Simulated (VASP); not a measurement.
Set up this calculation in VASP 6.6.1, as the native input.

| Item | Value |
| --- | --- |
| Task | single point |
| Functional | PBE |
| Potentials or basis | VASP PAW PBE potentials, release 64 (Ho_3, Si, I), 4f in core |
| Cutoff | 500 eV |
| k mesh | 3 × 3 × 3 |
| Occupations | gaussian, width 0.2 eV |
| Spin | no spin polarisation |
| Dipole correction | no |
| Mended | yes |
| Further INCAR settings | ALGO = Normal; EDIFF = 1e-06; NBANDS = 30 |

The structure of HoSiI4 lies in POSCAR:

```
HoSiI4
1.0
    0.0000000000      5.5653604833      5.5653604833
    5.5653604833      0.0000000000      5.5653604833
    5.5653604833      5.5653604833      0.0000000000
Ho Si I
1 1 4
Direct
    0.2500000000      0.2500000000      0.2500000000
    0.7500000000      0.7500000000      0.7500000000
    0.8823716717      0.8823716717      0.8823716717
    0.8823716717      0.8823716717      0.3528849849
    0.8823716717      0.3528849849      0.8823716717
    0.3528849849      0.8823716717      0.8823716717
```

The cell was built from a structure type or drawn by symmetry, and may not be a known phase.

These files were run (other wordings do the same):

INCAR

```
ALGO = Normal ; EDIFF = 1E-6
ENCUT = 500 ; GGA = PE
GGA_COMPAT = F ; ISIF = 2
ISMEAR = 0 ; LASPH = T
LCHARG = F ; LMAXMIX = 6
LREAL = F ; LWAVE = F
NBANDS = 30 ; NELM = 200
PREC = Accurate ; SIGMA = 0.2
```

KPOINTS

```
k-points
0
Gamma
  3 3 3
```

Potentials or basis: VASP PAW PBE potentials, release 64 (Ho_3, Si, I), 4f in core.

Launch:

```console
$ cat potpaw_PBE.64/Ho_3/POTCAR potpaw_PBE.64/Si/POTCAR potpaw_PBE.64/I/POTCAR > POTCAR
$ mpirun -np 1 vasp_std > vasp.out
```

It gave:

| Quantity | Value |
| --- | --- |
| Pressure | 0.4 GPa |
| Largest force | 0.133 eV/Å |
| Band gap on the k mesh | zero (an odd number of electrons rules out a gap without spin polarisation) |

Caveat: spin-orbit coupling is left out, which moves the levels of the heavy elements; the 4f electrons are frozen in the core, so they carry no moment and show no levels; an odd number of electrons without spin polarisation forces a metal; a magnetic or distorted state may lie lower; the run has no spin polarisation.

Run time: 59 s on 1 thread of Intel(R) Xeon(R) 6975P-C (Granite Rapids), on a shared host, peak memory 0.48 GiB.
